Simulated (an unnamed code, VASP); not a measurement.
**One calculation of Sc3BN2, two programs**

INCAR

```
SYSTEM = Sc3BN2
PREC = Accurate
ENCUT = 1330
EDIFF = 1E-7
ISMEAR = 0
SIGMA = 0.1
LREAL = .False.
LASPH = .True.
NELM = 120
ALGO = Normal
ISIF = 3
LWAVE = .False.
LCHARG = .False.
GGA = PE
IBRION = 2
NSW = 90
EDIFFG = -0.04
GGA_COMPAT = .False.
NELMIN = 4
```

KPOINTS

```
regular mesh
0
Gamma
  6 6 4
  0 0 0
```

File POSCAR:

```
Sc3BN2
1.0
    4.8591883800      0.0000000000      0.0000000000
   -2.4295941900      4.2081805800      0.0000000000
    0.0000000000      0.0000000000      4.9921081400
Sc B N
3 1 2
Direct
    0.3333333300      0.6666666700      0.5000000000
    0.6666666700      0.3333333300      0.5000000000
    0.0000000000      0.0000000000      0.5000000000
    0.0000000000      0.0000000000      0.0000000000
    0.3333333300      0.6666666700      0.0000000000
    0.6666666700      0.3333333300      0.0000000000
```

Input for the unnamed code:

```yaml
crystal:
  lattice:
    - [4.85918838, 0.0, 0.0]
    - [-2.42959419, 4.20818058, 0.0]
    - [0.0, 0.0, 4.99210814]
  atoms:
    - { symbol: Sc, position: [0.33333333, 0.66666667, 0.5] }
    - { symbol: Sc, position: [0.66666667, 0.33333333, 0.5] }
    - { symbol: Sc, position: [0.0, 0.0, 0.5] }
    - { symbol: B, position: [0.0, 0.0, 0.0] }
    - { symbol: "N", position: [0.33333333, 0.66666667, 0.0] }
    - { symbol: "N", position: [0.66666667, 0.33333333, 0.0] }
basis:
  ecutwfc: 420
kpoints:
  mp_grid: { grid: [6, 6, 4] }
hamiltonian:
  xc: pbe
scf:
  occupations: { method: gaussian, width: 0.1 }
  lower_state_search: "off"
output:
  forces: true
  stress: true
  eigenvalues: true
relax:
  adjacent_minimum: "off"
  f_tol: 0.04
  max_steps: 70
  cell: { stress_tol: 0.4 }
```

Alike in both runs: task relaxation of cell and atoms; functional PBE; k mesh 6 × 6 × 4; occupations gaussian, width 0.1 eV; no spin polarisation.

|  | VASP | unnamed code |
| --- | --- | --- |
| version | VASP 6.6.1 | unnamed code |
| potentials or method | VASP PAW PBE potentials, release 64 (Sc_sv, B_h, N_h) | scalar-relativistic, plane waves, PAW |
| plane-wave cutoff (eV) | 1330 | 420 |
| valence electrons in the cell | 46 | 46 |

VASP gave:

```
gap on the k mesh at the Fermi level, each at its own relaxed structure (eV)  : none
relaxed volume (Å³/atom)                                                      : 19.50
relaxed length of the cell vector where the two differ most in proportion (Å) : 5.633
```

**Question.** What did the unnamed code give for the same quantities?

**Answer.** gap on the k mesh at the Fermi level, each at its own relaxed structure (eV): none; relaxed volume (Å³/atom): 19.75; relaxed length of the cell vector where the two differ most in proportion (Å): 5.675.

A gap of «none» marks a metal or a gap that the smearing closes.

Time and hardware:

|  | unnamed code | VASP |
| --- | --- | --- |
| wall time | 100 s | not given |
| run on | 1 thread | 1 core |
| processor | AMD EPYC (Zen 3) | Intel Xeon Platinum 8488C (Sapphire Rapids) |
| launch command | `dft run input.yaml --threads 1 --pin off --max-ram 2560MiB --backend cpu --events-out ev --progress --plain --runs-dir out` | `mpirun -np 1 vasp_std > vasp.out` |

Each time is that of a single run on a host shared with other jobs, which can slow it. The unnamed code's time covers its whole relaxation, of 10 steps. The unnamed code was a development build.
